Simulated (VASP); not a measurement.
Crystal: Mn3PdN.

```
Mn Pd N
1.0
     3.97900    0.00000    0.00000
     0.00000    3.97900    0.00000
     0.00000    0.00000    3.97900
Mn Pd N
3 1 1
Cartesian
  0.0000 1.9895 1.9895
  1.9895 0.0000 1.9895
  1.9895 1.9895 0.0000
  0.0000 0.0000 0.0000
  1.9895 1.9895 1.9895
```

Base run:

```yaml
Program: VASP 6.6.1
Functional: LDA
Potentials_or_basis: VASP PAW LDA potentials, release 64 (Mn_pv, Pd, N)
Cutoff: 600 eV
k_mesh: 5 × 5 × 5
Occupations: fermi-dirac, width 0.15 eV
Spin: collinear spin, ferromagnetic start
Starting_moments: "[5.2, 5.2, 5.2, 0.0, 0.0] μB"
Hubbard_terms: Mn d U = 1.0 eV
```

Its results: pressure -13.4 GPa; net moment 10.44 μB per cell; site moments Mn +3.32; Pd +0.28; N -0.09 μB.

Q: The run is repeated on the same cell with these changes: hubbard terms from Mn d U = 1.0 eV to Mn d U = 7.0 eV. What comes out?

A: Pressure 14.4 GPa; net moment 12.91 μB per cell; site moments Mn +4.26; Pd +0.08; N -0.20 μB.

Caveats: the run started ferromagnetic, and an antiferromagnetic order may lie lower in energy; the cell stands under tension (at least some runs); the cell stands under pressure (at least some runs).

Run times: of two timed runs behind this (LDA+U single point; inputs of 5 atoms), the shorter needed 48 s of wall time and the longer 53 s, on one MPI rank of Intel Xeon 8481C. Launch command: `mpirun -np 1 vasp_std > vasp.out`. The hosts were shared, so the times are rough.
